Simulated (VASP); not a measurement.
Write the native input for VASP 6.6.1 that does the following.

| Item | Value |
| --- | --- |
| Task | single point |
| Functional | LDA |
| Potentials or basis | VASP PAW LDA potentials, release 64 (Ti_sv, Au) |
| Cutoff | 500 eV |
| k mesh | 3 × 7 × 4 |
| Occupations | methfessel-paxton, width 0.05 eV |
| Spin | no spin polarisation |
| Dipole correction | no |
| Further INCAR settings | ALGO = Normal; EDIFF = 1e-06; NBANDS = 56 |

The structure of TiAu lies in POSCAR:

```
TiAu
1.0
    9.2301427400      0.0000000000      0.0000000000
    0.0000000000      2.9551944000      0.0000000000
    0.0000000000      0.0000000000      4.9475130000
Ti Au
4 4
Direct
    0.1250000000      0.0000000000      0.8201905100
    0.3750000000      0.0000000000      0.1798094900
    0.6250000000      0.0000000000      0.8201905100
    0.8750000000      0.0000000000      0.1798094900
    0.1250000000      0.5000000000      0.3241104800
    0.3750000000      0.5000000000      0.6758895200
    0.6250000000      0.5000000000      0.3241104800
    0.8750000000      0.5000000000      0.6758895200
```

The input as run:

INCAR

```
SYSTEM = TiAu
ALGO = Normal
EDIFF = 1E-6
ENCUT = 500
GGA_COMPAT = .FALSE.
ISIF = 2
ISMEAR = 1
LASPH = .TRUE.
LCHARG = .TRUE.
LELF = .TRUE.
LREAL = .FALSE.
LVHAR = .TRUE.
LWAVE = .FALSE.
NBANDS = 56
NELM = 120
PREC = Accurate
SIGMA = 0.05
```

KPOINTS

```
k-points
0
G
  3 7 4
  0 0 0
```

Potentials or basis: VASP PAW LDA potentials, release 64 (Ti_sv, Au).

Command:

```bash
$ cat potpaw_LDA.64/Ti_sv/POTCAR potpaw_LDA.64/Au/POTCAR > POTCAR
$ mpirun -np 1 vasp_std > vasp.out
```

It gave:

```yaml
Pressure: -9.9 GPa
Largest_force: 0.345 eV/Å
Band_gap_on_the_k_mesh: zero (bands 46 and 47 overlap by 0.89 eV)
```

Caveat: the cell stands under tension; spin-orbit coupling is left out, which moves the levels of the heavy elements.

It took 4.6 min on 1 thread of Intel Xeon 8259CL, on a shared host, peak memory 0.28 GiB.
